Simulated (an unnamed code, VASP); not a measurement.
**One calculation of GaAs, two programs**

```
Ga As
1.0
     0.00000    2.82685    2.82685
     2.82685    0.00000    2.82685
     2.82685    2.82685    0.00000
Ga As
1 1
Direct
  0.00000 0.00000 0.00000
  0.75000 0.75000 0.75000
```

Alike in both runs: task single point; functional PBE-based global hybrid with a share of 0.35 of exact exchange; k mesh 4 × 4 × 4; occupations gaussian, width 0.05 eV; no spin polarisation.

|  | VASP | unnamed code |
| --- | --- | --- |
| version | VASP 6.6.1 | unnamed code |
| potentials or method | VASP PAW PBE potentials, release 64 (Ga_d, As_d) | scalar-relativistic, plane waves, PAW |
| plane-wave cutoff (eV) | 400 | 420 |
| valence electrons in the cell | 28 | 28 |

```tsv
	VASP	unnamed code	unnamed code less VASP
gap on the k mesh at the Fermi level (eV)	2.88	2.82	-0.061
least direct gap on the mesh (eV)	2.88	2.82	-0.061
```

VASP's potentials were made for PBE, not for PBE-based global hybrid. The unnamed code's warnings: stress exchange threshold loose, stress scf threshold loose.

The k mesh is coarse, so the values compare programs but aren't converged.

Run times:

|  | VASP | unnamed code |
| --- | --- | --- |
| wall time | not given | 7.3 s |
| run on | 1 core | 4 threads |
| processor | AMD EPYC 7R43 (Zen 3) | Arm Neoverse V1 |
| launch command | `mpirun -np 1 vasp_std > vasp.out` | `dft run input.yaml --threads 4 --pin off --max-ram 8192MiB --backend cpu --events-out ev --progress --plain --runs-dir out` |

Each run was timed once on a host shared with other jobs, which can slow it. A run may also have computed things that aren't shown. The unnamed code was a development build. These times show the scale of the cost.
